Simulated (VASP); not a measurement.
# Al3Si2N3 (R-3m) in VASP: single point with PBE

Aim: the single point of Al3Si2N3 with PBE.

Program: VASP 6.6.1. These are calculated values, not measurements. Logs are shortened: lines on timing, memory, paths and dates and some standing lists are left out, and cuts for length are marked.

### Step 1. The cell of the first run

Symmetry: R-3m, No. 166, trigonal system. The conventional cell has a = 5.527 Å, b = 5.527 Å, c = 11.179 Å, α = 90.00°, β = 90.00°, γ = 120.00°. Al (site symmetry 2/m) has 4 N at 2.45 Å and 4 Al at 2.76 Å and 6 Si at 3.00 to 3.02 Å within 3.2 Å. Si (site symmetry 3m) has 3 N at 1.74 Å and 1 Si at 2.33 Å within 2.4 Å. Within 2.3 Å of N (site symmetry 2/m) lie 2 Si at 1.74 Å.

The cell was generated, and may not be a known phase.

### Step 2. Single point, PBE

INCAR reads:

```
SYSTEM = Al3Si2N3
PREC = Accurate ; ENCUT = 600
EDIFF = 1E-6 ; ISMEAR = 0
SIGMA = 0.2 ; LREAL = .False.
LASPH = .True. ; NELM = 120
ALGO = Normal ; ISIF = 2
LWAVE = .False. ; LCHARG = .False.
GGA = PE ; NBANDS = 26
GGA_COMPAT = .False.
```

KPOINTS reads:

```
regular mesh
0
Gamma
  4 4 4
  0 0 0
```

POSCAR reads:

```
Al3Si2N3
1.0
    2.7635302530      1.5955249343      3.7261903652
   -2.7635302530      1.5955249343      3.7261903652
    0.0000000000     -3.1910498721      3.7261903637
Al Si N
3 2 3
Direct
    0.0000000000      0.0000000000      0.5000000000
    0.5000000000      0.0000000000      0.0000000000
    0.0000000000      0.5000000000      0.0000000000
    0.6043842716      0.6043842716      0.6043842716
    0.3956157284      0.3956157284      0.3956157284
    0.5000000000      0.5000000000      0.0000000000
    0.0000000000      0.5000000000      0.5000000000
    0.5000000000      0.0000000000      0.5000000000
```

Potentials or basis: VASP PAW PBE potentials, release 64 (Al, Si, N).

Launch:

```console
cat potpaw_PBE.64/Al/POTCAR potpaw_PBE.64/Si/POTCAR potpaw_PBE.64/N/POTCAR > POTCAR
mpirun -np 1 vasp_std > vasp.out
```

OUTCAR:

```text
SYSTEM = Al3Si2N3
   PREC = Accurate
   ENCUT = 600
   EDIFF = 1E-6
   ISMEAR = 0
   LREAL = .False.
   LASPH = .True.
   NELM = 120
   ISIF = 2
   GGA = PE

 ion  position               nearest neighbor table
   1  0.000  0.000  0.500-   7 2.45   8 2.45   7 2.45   8 2.45   3 2.76   2 2.76   2 2.76   3 2.76
                             4 3.00   4 3.00   5 3.00   5 3.00   4 3.02   5 3.02
   2  0.500  0.000  0.000-   8 2.45   8 2.45   6 2.45   6 2.45   1 2.76   1 2.76   3 2.76   3 2.76
                             5 3.00   4 3.00   5 3.00   4 3.00   4 3.02   5 3.02
   3  0.000  0.500  0.000-   7 2.45   7 2.45   6 2.45   6 2.45   1 2.76   1 2.76   2 2.76   2 2.76
                             5 3.00   4 3.00   5 3.00   4 3.00   4 3.02   5 3.02
   4  0.604  0.604  0.604-   6 1.74   7 1.74   8 1.74   5 2.33   2 3.00   3 3.00   2 3.00   3 3.00
                             1 3.00   1 3.00   1 3.02   2 3.02   3 3.02
   5  0.396  0.396  0.396-   6 1.74   7 1.74   8 1.74   4 2.33   2 3.00   3 3.00   3 3.00   2 3.00
                             1 3.00   1 3.00   1 3.02   2 3.02   3 3.02
   6  0.500  0.500  0.000-   4 1.74   5 1.74   2 2.45   3 2.45   2 2.45   3 2.45
   7  0.000  0.500  0.500-   4 1.74   5 1.74   3 2.45   3 2.45   1 2.45   1 2.45
   8  0.500  0.000  0.500-   4 1.74   5 1.74   2 2.45   2 2.45   1 2.45   1 2.45

  LATTYP: Found a trigonal (rhomboedric) cell.
 ALAT       =     4.9058428341
 COS(alpha) =     0.3653545358

  Lattice vectors:

 A1 = (   2.7635302530,   1.5955249343,   3.7261903652)
 A2 = (  -2.7635302530,   1.5955249343,   3.7261903652)
 A3 = (   0.0000000000,  -3.1910498721,   3.7261903637)

Analysis of symmetry for initial positions (statically):
=====================================================================
 Subroutine PRICEL returns:
 Original cell was already a primitive cell.

 Routine SETGRP: Setting up the symmetry group for a
 trigonal (rhombohedral) supercell.

 Subroutine GETGRP returns: Found 12 space group operations
 (whereof 12 operations were pure point group operations)
 out of a pool of 12 trial point group operations.

The static configuration has the point symmetry D_3d.

Analysis of symmetry for dynamics (positions and initial velocities):
=====================================================================
 Subroutine PRICEL returns:
 Original cell was already a primitive cell.

 Routine SETGRP: Setting up the symmetry group for a
 trigonal (rhombohedral) supercell.

 Subroutine GETGRP returns: Found 12 space group operations
 (whereof 12 operations were pure point group operations)
 out of a pool of 12 trial point group operations.

The dynamic configuration has the point symmetry D_3d.

 Subroutine INISYM returns: Found 12 space group operations
 (whereof 12 operations are pure point group operations),
 and found     1 'primitive' translations

----------------------------------------------------------------------------------------

                                     Primitive cell

  volume of cell :      98.5789

  direct lattice vectors                    reciprocal lattice vectors
     2.763530253  1.595524934  3.726190365     0.180927999  0.104458829  0.089456872
    -2.763530253  1.595524934  3.726190365    -0.180927999  0.104458829  0.089456872
     0.000000000 -3.191049872  3.726190364     0.000000000 -0.208917658  0.089456872

  length of vectors
     4.905842834  4.905842834  4.905842834     0.227264427  0.227264427  0.227264427

  position of ions in fractional coordinates (direct lattice)
     0.000000000  0.000000000  0.500000000
     0.500000000  0.000000000  0.000000000
     0.000000000  0.500000000  0.000000000
     0.604384272  0.604384272  0.604384272
     0.395615728  0.395615728  0.395615728
     0.500000000  0.500000000  0.000000000
     0.000000000  0.500000000  0.500000000
     0.500000000  0.000000000  0.500000000

  ion indices of the primitive-cell ions
   primitive index   ion index
                 1           1
                 2           2
                 3           3
                 4           4
                 5           5
                 6           6
                 7           7
                 8           8

----------------------------------------------------------------------------------------

 KPOINTS: regular mesh

Automatic generation of k-mesh.
 Grid dimensions read from file:
 generate k-points for:    4    4    4

 Generating k-lattice:

  Cartesian coordinates                     Fractional coordinates (reciprocal lattice)
     0.045232000  0.026114707  0.022364218     0.250000000  0.000000000  0.000000000
    -0.045232000  0.026114707  0.022364218     0.000000000  0.250000000  0.000000000
     0.000000000 -0.052229415  0.022364218     0.000000000  0.000000000  0.250000000

  Length of vectors
     0.056816107  0.056816107  0.056816107

  Shift w.r.t. Gamma in fractional coordinates (k-lattice)
     0.000000000  0.000000000  0.000000000

 Subroutine IBZKPT returns following result:
 ===========================================

 Found     13 irreducible k-points:

 Following reciprocal coordinates:
            Coordinates               Weight
  0.000000  0.000000  0.000000      1.000000
  0.250000 -0.000000  0.000000      6.000000
  0.500000 -0.000000  0.000000      3.000000
  0.250000  0.250000  0.000000      6.000000
  0.500000  0.250000  0.000000     12.000000
 -0.250000  0.250000  0.000000      6.000000
  0.500000  0.500000  0.000000      3.000000
  0.250000  0.250000  0.250000      2.000000
  0.500000  0.250000  0.250000      6.000000
 -0.250000  0.250000  0.250000      6.000000
  0.500000  0.500000  0.250000      6.000000
 -0.250000  0.500000  0.250000      6.000000
  0.500000  0.500000  0.500000      1.000000
   k-points           NKPTS =     13   k-points in BZ     NKDIM =     13   number of bands    NBANDS=     26
   number of dos      NEDOS =    301   number of ions     NIONS =      8
   total plane-waves  NPLWV =  64000
   dimension x,y,z NGX =    40 NGY =   40 NGZ =   40
   dimension x,y,z NGXF=    80 NGYF=   80 NGZF=   80
   ions per type =               3   2   3
   NGX,Y,Z   is equivalent  to a cutoff of  13.55, 13.55, 13.55 a.u.
   NGXF,Y,Z  is equivalent  to a cutoff of  27.11, 27.11, 27.11 a.u.
 SYSTEM =  Al3Si2N3
   PREC   = accura    normal or accurate (medium, high low for compatibility)
   ISTART =      0    job   : 0-new  1-cont  2-samecut
   ICHARG =      2    charge: 1-file 2-atom 10-const
   ISPIN  =      1    spin polarized calculation?
   LNONCOLLINEAR =      F non collinear calculations
   LSORBIT =      F    spin-orbit coupling
   LASPH  =      T    aspherical Exc in radial PAW
   ENCUT  =  600.0 eV  44.10 Ry    6.64 a.u.   9.80  9.80  9.80*2*pi/ulx,y,z
   NELM   =    120;   NELMIN=  2; NELMDL= -5     # of ELM steps
   EDIFF  = 0.1E-05   stopping-criterion for ELM
   LREAL  =      F    real-space projection
   EDIFFG = 0.1E-04   stopping-criterion for IOM
   NSW    =      0    number of steps for IOM
   IBRION =     -1    ionic relax: 0-MD 1-quasi-New 2-CG
   NFREE  =      0    steps in history (QN), initial steepest desc. (CG)
   ISIF   =      2    stress and relaxation
   ISYM   =      2    0-nonsym 1-usesym 2-fastsym
   POTIM  = 0.5000    time-step for ionic-motion
   TEBEG  =    0.0;   TEEND  =   0.0 temperature during run
   PSTRESS=    0.0 pullay stress
   NELECT =      32.0000    total number of electrons
   NUPDOWN=      -1.0000    fix difference up-down
   EMIN   =  10.00;   EMAX   =-10.00  energy-range for DOS
   EFERMI =   0.00;   METHOD = LEGACY
   ISMEAR =     0;   SIGMA  =   0.20  broadening in eV -4-tet -1-fermi 0-gaus
   EFERMI_NEDOS =   21; number of points for ismear=-14 and -15
   IALGO  =     38    algorithm
   IMIX   =      4    mixing-type and parameters
     AMIX     =   0.40;   BMIX     =  1.00
     AMIX_MAG =   1.60;   BMIX_MAG =  1.00
  volume/ion in A,a.u.               =      12.32        83.16
  Fermi-wavevector in a.u.,A,eV,Ry     =   1.125115  2.126158 17.223384  1.265883
  Thomas-Fermi vector in A             =   2.261790
   LORBIT       =      0    0 simple, 1 ext, 2 COOP (PROOUT), +10 PAW based schemes
   GGA     = PE    functional components
   LHFCALC =     F    Hartree Fock is set to
   AEXX    =    0.0000 exact exchange contribution
   IVDW    =     0    specifies the selected vdW correction
   LEPSILON=     F    determine dielectric tensor
   LRPA    =     F    only Hartree local field effects (RPA)
 non-spin polarized calculation
 Gauss-broadening in eV      SIGMA  =   0.20
  energy-cutoff  :      600.00
  volume of cell :       98.58
 maximum number of plane-waves:      3303
   NGX = 19   NGY = 19   NGZ = 19

 number of electron      31.9999996 magnetization

 Free energy of the ion-electron system (eV)
  ---------------------------------------------------
  ext. energy  EPLUGINS =         0.00000000
  ---------------------------------------------------
  free energy    TOTEN  =       -47.86259180 eV

  energy without entropy =      -47.81743218  energy(sigma->0) =      -47.84001199

 E-fermi :   8.5199     XC(G=0): -10.7248

 val. band max:        8.4540523091   @ k =   0.5000   0.2500   0.0000
 cond. band min:       8.5748614558   @ k =   0.5000   0.2500   0.2500
 fundamental gap:      0.1208091466
 Fermi energy:         8.5199408978

 k-point     1 :       0.0000    0.0000    0.0000
  band No.  band energies     occupation
      1      -9.8650      2.00000
      2      -7.1024      2.00000
      3      -7.1024      2.00000
      4      -2.6451      2.00000
      5       0.4717      2.00000
      6       0.4717      2.00000
[... 18 lines left out ...]
     25      15.7294      0.00000
     26      15.7294      0.00000

 k-point     2 :       0.2500   -0.0000    0.0000
  band No.  band energies     occupation
      1      -9.6130      2.00000
      2      -7.6308      2.00000
      3      -7.1067      2.00000
      4      -2.0050      2.00000
      5      -0.1368      2.00000
      6       0.6343      2.00000
[... 18 lines left out ...]
     25      15.1630      0.00000
[... 289 lines left out ...]
     25      14.8678      0.00000
     26      15.2434      0.00000

 k-point    13 :       0.5000    0.5000    0.5000
  band No.  band energies     occupation
      1      -9.3947      2.00000
      2      -7.2243      2.00000
      3      -7.2243      2.00000
      4      -3.8660      2.00000
      5      -1.6324      2.00000
      6       1.0783      2.00000
[... 18 lines left out ...]
     25      15.0696      0.00000
     26      15.0696      0.00000

------------------------ aborting loop because EDIFF is reached ----------------------------------------

  FORCE on cell =-STRESS in cart. coord.  units (eV):
  Direction    XX          YY          ZZ          XY          YZ          ZX
  --------------------------------------------------------------------------------------
  -------------------------------------------------------------------------------------
  Total        0.1024106      0.1024106     -0.3654972      0.0000000      0.0000000     -0.0000000
  in kB        1.6644524      1.6644524     -5.9403291      0.0000000      0.0000000     -0.0000000
  external PRESSURE =      -0.8704748 kB  Pullay stress =       0.0000000 kB

 VOLUME and BASIS-vectors are now :
 -----------------------------------------------------------------------------
  energy-cutoff  :      600.00
  volume of cell :       98.58
      direct lattice vectors                 reciprocal lattice vectors
     2.763530253  1.595524934  3.726190365     0.180927999  0.104458829  0.089456872
    -2.763530253  1.595524934  3.726190365    -0.180927999  0.104458829  0.089456872
     0.000000000 -3.191049872  3.726190364     0.000000000 -0.208917658  0.089456872

 POSITION                                       TOTAL-FORCE (eV/Angst)
 -----------------------------------------------------------------------------------
      0.00000     -1.59552      1.86310         0.000000      0.000000      0.000000
      1.38177      0.79776      1.86310         0.000000      0.000000      0.000000
     -1.38177      0.79776      1.86310         0.000000      0.000000     -0.000000
      0.00000     -0.00000      6.75615         0.000000     -0.000000      0.005306
      0.00000     -0.00000      4.42242         0.000000      0.000000     -0.005306
      0.00000      1.59552      3.72619         0.000000      0.000000     -0.000000
     -1.38177     -0.79776      3.72619         0.000000      0.000000     -0.000000
      1.38177     -0.79776      3.72619        -0.000000      0.000000      0.000000
 -----------------------------------------------------------------------------------
    total drift:                                0.000000      0.000000     -0.000000

  FREE ENERGIE OF THE ION-ELECTRON SYSTEM (eV)
  ---------------------------------------------------
  free  energy   TOTEN  =       -47.8625918036 eV

  energy  without entropy=      -47.8174321767  energy(sigma->0) =      -47.84001199
```

Wall time 49 s (1 thread of Intel Xeon 8481C, shared host); peak memory 0.24 GiB.

Results:

```yaml
Free_energy: -47.8626 eV
Pressure: -0.1 GPa
Largest_force: 0.005 eV/Å
Band_gap_on_the_k_mesh: zero (bands 16 and 17 overlap by 2.34 eV)
```

Forces on the atoms (eV/Å):
```
Al   0.000  0.000  0.000
Al   0.000  0.000  0.000
Al   0.000  0.000  0.000
Si   0.000  0.000  0.005
Si   0.000  0.000 -0.005
N    0.000  0.000  0.000
N    0.000  0.000  0.000
N    0.000  0.000  0.000
```

The gap in the log of VASP goes by the Fermi energy; the results here count the filled bands.